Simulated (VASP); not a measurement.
# Cu12CO in VASP: further runs

The runs below take Cu12CO through single point, with PBE.

Everything below comes from runs of VASP 6.6.1. Logs are shortened: lines on timing, memory, paths and dates and some standing lists are left out, and cuts for length are marked.

## Step 1: The cell of the first run

The cell holds a slab with vacuum, 14 atoms: a = 5.133 Å, b = 3.630 Å, c = 26.567 Å, α = 90.00°, β = 90.00°, γ = 90.00°.

## Step 2: Single point, PBE

The input, INCAR:

```
PREC = Accurate
ENCUT = 520
EDIFF = 1E-6
ISMEAR = 0
SIGMA = 0.1
LREAL = F
LASPH = T
NELM = 120
ALGO = Normal
ISIF = 2
LWAVE = F
LCHARG = F
LDIPOL = T
IDIPOL = 3
DIPOL = 0.5 0.5 0.466
GGA = PE
NBANDS = 84
GGA_COMPAT = F
NELMDL = -8
```

The input, KPOINTS:

```
regular mesh
0
Gamma
  6 8 1
```

The input, POSCAR:

```
Cu12CO
1.0
    5.1332392119      0.0000000000      0.0000000000
    0.0000000000      3.6297482562      0.0000000000
    0.0000000000      0.0000000000     26.5665490148
Cu C O
12 1 1
Direct
    0.2500000000      0.5000000000      0.3199512287
    0.7500000000      0.5000000000      0.3199512287
    0.5000000000      0.0000000000      0.3682567050
    0.0000000000      0.0000000000      0.3682567050
    0.7500000000      0.5000000000      0.4165621812
    0.2500000000      0.5000000000      0.4165621812
    0.0000000000      0.0000000000      0.4636927071
    0.5000000000      0.0000000000      0.4646236116
    0.2488126941      0.5000000000      0.5130136192
    0.7511873059      0.5000000000      0.5130136192
    0.5000000000      0.0000000000      0.5614760070
    0.0000000000      0.0000000000      0.5558363870
    0.5000000000      0.5000000000      0.6026207189
    0.5000000000      0.5000000000      0.6467527035
```

Potentials or basis: VASP PAW PBE potentials, release 64 (Cu, C, O).

On the command line:

```
$ cat potpaw_PBE.64/Cu/POTCAR potpaw_PBE.64/C/POTCAR potpaw_PBE.64/O/POTCAR > POTCAR
$ mpirun -np 1 vasp_std > vasp.out
```

OUTCAR:

```text
PREC = Accurate
   ENCUT = 520
   EDIFF = 1E-6
   ISMEAR = 0
   LREAL = F
   LASPH = T
   NELM = 120
   ISIF = 2
   GGA = PE
   NELMDL = -8

 ion  position               nearest neighbor table
   1  0.250  0.500  0.320-   6 2.57   2 2.57   2 2.57   3 2.57   3 2.57   4 2.57   4 2.57
   2  0.750  0.500  0.320-   5 2.57   1 2.57   1 2.57   3 2.57   3 2.57   4 2.57   4 2.57
   3  0.500  0.000  0.368-   8 2.56   6 2.57   5 2.57   5 2.57   6 2.57   4 2.57   4 2.57   2 2.57
                             1 2.57   2 2.57   1 2.57
   4  0.000  0.000  0.368-   7 2.54   6 2.57   5 2.57   5 2.57   6 2.57   3 2.57   3 2.57   2 2.57
                             1 2.57   2 2.57   1 2.57
   5  0.750  0.500  0.417-   7 2.55   7 2.55  10 2.56   8 2.56   8 2.56   2 2.57   3 2.57   4 2.57
                             4 2.57   3 2.57   6 2.57   6 2.57
   6  0.250  0.500  0.417-   7 2.55   7 2.55   9 2.56   8 2.56   8 2.56   1 2.57   3 2.57   4 2.57
                             4 2.57   3 2.57   5 2.57   5 2.57
   7  0.000  0.000  0.464-  12 2.45   4 2.54   6 2.55   5 2.55   5 2.55   6 2.55   8 2.57   8 2.57
                             9 2.58   9 2.58  10 2.58  10 2.58
   8  0.500  0.000  0.465-   3 2.56   5 2.56   6 2.56   5 2.56   6 2.56   7 2.57   7 2.57  10 2.57
                             9 2.57  10 2.57   9 2.57  11 2.57
   9  0.249  0.500  0.513-  12 2.49  12 2.49  10 2.55   6 2.56   8 2.57   8 2.57  11 2.57  11 2.57
                             7 2.58   7 2.58  10 2.58
  10  0.751  0.500  0.513-  12 2.49  12 2.49   9 2.55   5 2.56   8 2.57   8 2.57  11 2.57  11 2.57
                             7 2.58   7 2.58   9 2.58
  11  0.500  0.000  0.561-  13 2.12  13 2.12  12 2.57  12 2.57   9 2.57  10 2.57   9 2.57  10 2.57
                             8 2.57
  12  0.000  0.000  0.556-   7 2.45   9 2.49  10 2.49   9 2.49  10 2.49  11 2.57  11 2.57
  13  0.500  0.500  0.603-  14 1.17  11 2.12  11 2.12
  14  0.500  0.500  0.647-  13 1.17

  LATTYP: Found a simple orthorhombic cell.
 ALAT       =     3.6297482562
 B/A-ratio  =     1.4142135624
 C/A-ratio  =     7.3191161314

  Lattice vectors:

 A1 = (   0.0000000000,  -3.6297482562,   0.0000000000)
 A2 = (   5.1332392119,   0.0000000000,   0.0000000000)
 A3 = (   0.0000000000,   0.0000000000,  26.5665490148)

Analysis of symmetry for initial positions (statically):
=====================================================================
 Subroutine PRICEL returns:
 Original cell was already a primitive cell.

 Routine SETGRP: Setting up the symmetry group for a
 simple orthorhombic supercell.

 Subroutine GETGRP returns: Found  4 space group operations
 (whereof  4 operations were pure point group operations)
 out of a pool of  8 trial point group operations.

The static configuration has the point symmetry C_2v.

Analysis of symmetry for dynamics (positions and initial velocities):
=====================================================================
 Subroutine PRICEL returns:
 Original cell was already a primitive cell.

 Routine SETGRP: Setting up the symmetry group for a
 simple orthorhombic supercell.

 Subroutine GETGRP returns: Found  4 space group operations
 (whereof  4 operations were pure point group operations)
 out of a pool of  8 trial point group operations.

The dynamic configuration has the point symmetry C_2v.

 Subroutine INISYM returns: Found  4 space group operations
 (whereof  4 operations are pure point group operations),
 and found     1 'primitive' translations

----------------------------------------------------------------------------------------

                                     Primitive cell

  volume of cell :     494.9977

  direct lattice vectors                    reciprocal lattice vectors
     5.133239212  0.000000000  0.000000000     0.194808767  0.000000000  0.000000000
     0.000000000  3.629748256  0.000000000     0.000000000  0.275501200  0.000000000
     0.000000000  0.000000000 26.566549015     0.000000000  0.000000000  0.037641321

  length of vectors
     5.133239212  3.629748256 26.566549015     0.194808767  0.275501200  0.037641321

  position of ions in fractional coordinates (direct lattice)
     0.250000000  0.500000000  0.319951229
     0.750000000  0.500000000  0.319951229
     0.500000000  0.000000000  0.368256705
     0.000000000  0.000000000  0.368256705
     0.750000000  0.500000000  0.416562181
     0.250000000  0.500000000  0.416562181
     0.000000000  0.000000000  0.463692707
[... 41 lines left out ...]
     0.032468128  0.034437650  0.037641321

  Shift w.r.t. Gamma in fractional coordinates (k-lattice)
     0.000000000  0.000000000  0.000000000

 Subroutine IBZKPT returns following result:
 ===========================================

 Found     20 irreducible k-points:

 Following reciprocal coordinates:
            Coordinates               Weight
  0.000000  0.000000  0.000000      1.000000
  0.166667  0.000000  0.000000      2.000000
  0.333333  0.000000  0.000000      2.000000
  0.500000  0.000000  0.000000      1.000000
  0.000000  0.125000  0.000000      2.000000
  0.166667  0.125000  0.000000      4.000000
[... 12 lines left out ...]
  0.333333  0.500000  0.000000      2.000000
  0.500000  0.500000  0.000000      1.000000
   k-points           NKPTS =     20   k-points in BZ     NKDIM =     20   number of bands    NBANDS=     84
   number of dos      NEDOS =    301   number of ions     NIONS =     14
   total plane-waves  NPLWV = 224000
   dimension x,y,z NGX =    40 NGY =   28 NGZ =  200
   dimension x,y,z NGXF=    80 NGYF=   56 NGZF=  400
   ions per type =              12   1   1
   NGX,Y,Z   is equivalent  to a cutoff of  12.95, 12.82, 12.52 a.u.
   NGXF,Y,Z  is equivalent  to a cutoff of  25.91, 25.65, 25.03 a.u.
 SYSTEM =  unknown system
   PREC   = accura    normal or accurate (medium, high low for compatibility)
   ISTART =      0    job   : 0-new  1-cont  2-samecut
   ICHARG =      2    charge: 1-file 2-atom 10-const
   ISPIN  =      1    spin polarized calculation?
   LNONCOLLINEAR =      F non collinear calculations
   LSORBIT =      F    spin-orbit coupling
   LASPH  =      T    aspherical Exc in radial PAW
   ENCUT  =  520.0 eV  38.22 Ry    6.18 a.u.   9.54  6.75 49.40*2*pi/ulx,y,z
   NELM   =    120;   NELMIN=  2; NELMDL= -8     # of ELM steps
   EDIFF  = 0.1E-05   stopping-criterion for ELM
   LREAL  =      F    real-space projection
[... 7 lines left out ...]
   TEBEG  =    0.0;   TEEND  =   0.0 temperature during run
   PSTRESS=    0.0 pullay stress
   NELECT =     142.0000    total number of electrons
   NUPDOWN=      -1.0000    fix difference up-down
   EMIN   =  10.00;   EMAX   =-10.00  energy-range for DOS
   EFERMI =   0.00;   METHOD = LEGACY
   ISMEAR =     0;   SIGMA  =   0.10  broadening in eV -4-tet -1-fermi 0-gaus
   EFERMI_NEDOS =   21; number of points for ismear=-14 and -15
   IALGO  =     38    algorithm
   IMIX   =      4    mixing-type and parameters
     AMIX     =   0.40;   BMIX     =  1.00
     AMIX_MAG =   1.60;   BMIX_MAG =  1.00
  volume/ion in A,a.u.               =      35.36       238.60
  Fermi-wavevector in a.u.,A,eV,Ry     =   1.079700  2.040338 15.861029  1.165753
  Thomas-Fermi vector in A             =   2.215672
   LORBIT       =      0    0 simple, 1 ext, 2 COOP (PROOUT), +10 PAW based schemes
   GGA     = PE    functional components
   LHFCALC =     F    Hartree Fock is set to
   AEXX    =    0.0000 exact exchange contribution
   IVDW    =     0    specifies the selected vdW correction
   LEPSILON=     F    determine dielectric tensor
   LRPA    =     F    only Hartree local field effects (RPA)
 non-spin polarized calculation
 Gauss-broadening in eV      SIGMA  =   0.10
  energy-cutoff  :      520.00
  volume of cell :      495.00
 maximum number of plane-waves:     13385
 NGX is ok and might be reduce to    40

 dipolmoment           0.000000      0.000000     -0.229617 electrons x Angstroem

 number of electron     141.9999838 magnetization

 dipolmoment           0.000000      0.000000      0.097146 electrons x Angstroem

 Free energy of the ion-electron system (eV)
  ---------------------------------------------------
  ext. energy  EPLUGINS =         0.00000000
  ---------------------------------------------------
  free energy    TOTEN  =       -56.30054102 eV

  energy without entropy =      -56.27812499  energy(sigma->0) =      -56.28933301

 E-fermi :  -0.8448     XC(G=0):  -4.7873

 val. band max:       -0.8476533996   @ k =   0.0000   0.5000   0.0000
 cond. band min:      -0.8324792789   @ k =   0.5000   0.5000   0.0000
 fundamental gap:      0.0151741207
 Fermi energy:        -0.8447886477

 k-point     1 :       0.0000    0.0000    0.0000
  band No.  band energies     occupation
      1     -24.6026      2.00000
      2     -10.8749      2.00000
      3      -9.5201      2.00000
      4      -8.4146      2.00000
      5      -7.5523      2.00000
      6      -7.5385      2.00000
[... 1709 lines left out ...]
     82       3.4958      0.00000
     83       4.8861      0.00000
 [bands above 83 left out]

------------------------ aborting loop because EDIFF is reached ----------------------------------------

 vacuum level on the upper side and lower side of the slab       (xc-potential included)         0.298        -0.637

  FORCE on cell =-STRESS in cart. coord.  units (eV):
  Direction    XX          YY          ZZ          XY          YZ          ZX
  --------------------------------------------------------------------------------------
  -------------------------------------------------------------------------------------
  Total       -1.0090105     -4.0561491     -0.0187656      0.0000000      0.0000000      0.0000000
  in kB       -3.2659017    -13.1286886     -0.0607395      0.0000000      0.0000000      0.0000000
  external PRESSURE =      -5.4851099 kB  Pullay stress =       0.0000000 kB

 VOLUME and BASIS-vectors are now :
 -----------------------------------------------------------------------------
  energy-cutoff  :      520.00
  volume of cell :      495.00
      direct lattice vectors                 reciprocal lattice vectors
     5.133239212  0.000000000  0.000000000     0.194808767  0.000000000  0.000000000
     0.000000000  3.629748256  0.000000000     0.000000000  0.275501200  0.000000000
     0.000000000  0.000000000 26.566549015     0.000000000  0.000000000  0.037641321

 POSITION                                       TOTAL-FORCE (eV/Angst)
 -----------------------------------------------------------------------------------
      1.28331      1.81487      8.50000         0.024129      0.000000      0.386750
      3.84993      1.81487      8.50000        -0.024129     -0.000000      0.386750
      2.56662      0.00000      9.78331        -0.000000     -0.000000     -0.400109
      0.00000      0.00000      9.78331        -0.000000     -0.000000     -0.359169
      3.84993      1.81487     11.06662        -0.009723     -0.000000     -0.041637
      1.28331      1.81487     11.06662         0.009723      0.000000     -0.041637
      0.00000      0.00000     12.31872        -0.000000     -0.000000     -0.000743
      2.56662      0.00000     12.34345        -0.000000     -0.000000      0.008115
      1.27722      1.81487     13.62900         0.001977     -0.000000      0.001021
      3.85602      1.81487     13.62900        -0.001977     -0.000000      0.001021
      2.56662      0.00000     14.91648        -0.000000     -0.000000      0.009265
      0.00000      0.00000     14.76665        -0.000000     -0.000000      0.030966
      2.56662      1.81487     16.00955        -0.000000     -0.000000     -0.710314
      2.56662      1.81487     17.18199        -0.000000     -0.000000      0.729721
 -----------------------------------------------------------------------------------
    total drift:                               -0.000000      0.000000     -0.006713

  FREE ENERGIE OF THE ION-ELECTRON SYSTEM (eV)
  ---------------------------------------------------
  free  energy   TOTEN  =       -56.3005410208 eV

  energy  without entropy=      -56.2781249925  energy(sigma->0) =      -56.28933301

 vacuum level on the upper side and lower side of the slab         4.265         3.319
```

Run time: 20 min. Hardware: 1 thread of AMD EPYC 9R45 (Zen 5), shared host; peak memory 0.86 GiB.

What came out:

| Item | Value |
| --- | --- |
| Free energy | -56.3005 eV |
| Largest force | 0.730 eV/Å |
| Band gap on the k mesh | zero (bands 71 and 72 overlap by 0.53 eV) |

Forces on the atoms (eV/Å):
```
Cu   0.024  0.000  0.387
Cu  -0.024  0.000  0.387
Cu   0.000  0.000 -0.400
Cu   0.000  0.000 -0.359
Cu  -0.010  0.000 -0.042
Cu   0.010  0.000 -0.042
Cu   0.000  0.000 -0.001
Cu   0.000  0.000  0.008
Cu   0.002  0.000  0.001
Cu  -0.002  0.000  0.001
Cu   0.000  0.000  0.009
Cu   0.000  0.000  0.031
C    0.000  0.000 -0.710
O    0.000  0.000  0.730
```

Levels at points of the mesh, in eV from the Fermi level:
```
           k point  band 68  band 69  band 70  band 71  band 72  band 73  band 74  band 75
(0.00, 0.00, 0.00)    -1.15    -0.26    -0.21     0.14     0.16     0.68     0.86     1.42
(0.50, 0.00, 0.00)    -1.46    -1.46    -1.32    -0.63     0.38     1.81     1.92     2.49
(0.00, 0.50, 0.00)    -1.41    -1.35    -0.71    -0.12     0.00     0.18     0.98     1.54
(0.50, 0.50, 0.00)    -1.21    -1.02    -0.63    -0.42    -0.33     0.01     0.66     0.89
```

## Step 3: Single point, PBE

Changes to INCAR since step 2:

```diff
@@ -7,4 +7,4 @@
 LASPH = T
-NELM = 120
-ALGO = Normal
+NELM = 80
+ALGO = Fast
 ISIF = 2
@@ -17,3 +17 @@
 NBANDS = 84
-GGA_COMPAT = F
-NELMDL = -8
```

KPOINTS is that of step 2.

The input, POSCAR:

```
Cu12CO
1.0
    5.1332392119      0.0000000000      0.0000000000
    0.0000000000      3.6297482562      0.0000000000
    0.0000000000      0.0000000000     26.5665490148
Cu C O
12 1 1
Direct
    0.2500000000      0.5000000000      0.3199512287
    0.7500000000      0.5000000000      0.3199512287
    0.5000000000      0.0000000000      0.3682567050
    0.0000000000      0.0000000000      0.3682567050
    0.7500000000      0.5000000000      0.4165621812
    0.2500000000      0.5000000000      0.4165621812
    0.0000000000      0.0000000000      0.4636927098
    0.5000000000      0.0000000000      0.4646236104
    0.2488126841      0.5000000000      0.5130136189
    0.7511873159      0.5000000000      0.5130136189
    0.5000000000      0.0000000000      0.5614760078
    0.0000000000      0.0000000000      0.5558363909
    0.5000000000      0.5000000000      0.6026207277
    0.5000000000      0.5000000000      0.6467527115
```

Potentials or basis: VASP PAW PBE potentials, release 64 (Cu, C, O).

On the command line:

```
$ cat potpaw_PBE.64/Cu/POTCAR potpaw_PBE.64/C/POTCAR potpaw_PBE.64/O/POTCAR > POTCAR
$ mpirun -np 1 vasp_std > vasp.out
```

It took 33 min on 1 thread of Oxide Virtual Turin-like, shared host; peak memory 0.87 GiB.

Results (log left out):

```yaml
Free_energy: -56.3009 eV
Largest_force: 0.729 eV/Å
Band_gap_on_the_k_mesh: zero (bands 71 and 72 overlap by 0.53 eV)
```

Forces in eV/Å, atoms in the order of the input:
```
Cu   0.024  0.000  0.387
Cu  -0.024  0.000  0.387
Cu   0.000  0.000 -0.400
Cu   0.000  0.000 -0.359
Cu  -0.010  0.000 -0.041
Cu   0.010  0.000 -0.041
Cu   0.000  0.000 -0.001
Cu   0.000  0.000  0.008
Cu   0.002  0.000  0.000
Cu  -0.002  0.000  0.000
Cu   0.000  0.000  0.009
Cu   0.000  0.000  0.031
C    0.000  0.000 -0.710
O    0.000  0.000  0.729
```

Levels at points of the mesh, in eV from the Fermi level:
| k point | band 69 | band 70 | band 71 | band 72 | band 73 | band 74 |
| --- | --- | --- | --- | --- | --- | --- |
| (0.00, 0.00, 0.00) | -0.26 | -0.21 | 0.14 | 0.16 | 0.68 | 0.86 |
| (0.50, 0.00, 0.00) | -1.46 | -1.32 | -0.63 | 0.38 | 1.81 | 1.92 |
| (0.00, 0.50, 0.00) | -1.35 | -0.71 | -0.12 | 0.00 | 0.18 | 0.98 |
| (0.50, 0.50, 0.00) | -1.02 | -0.63 | -0.42 | -0.33 | 0.01 | 0.66 |
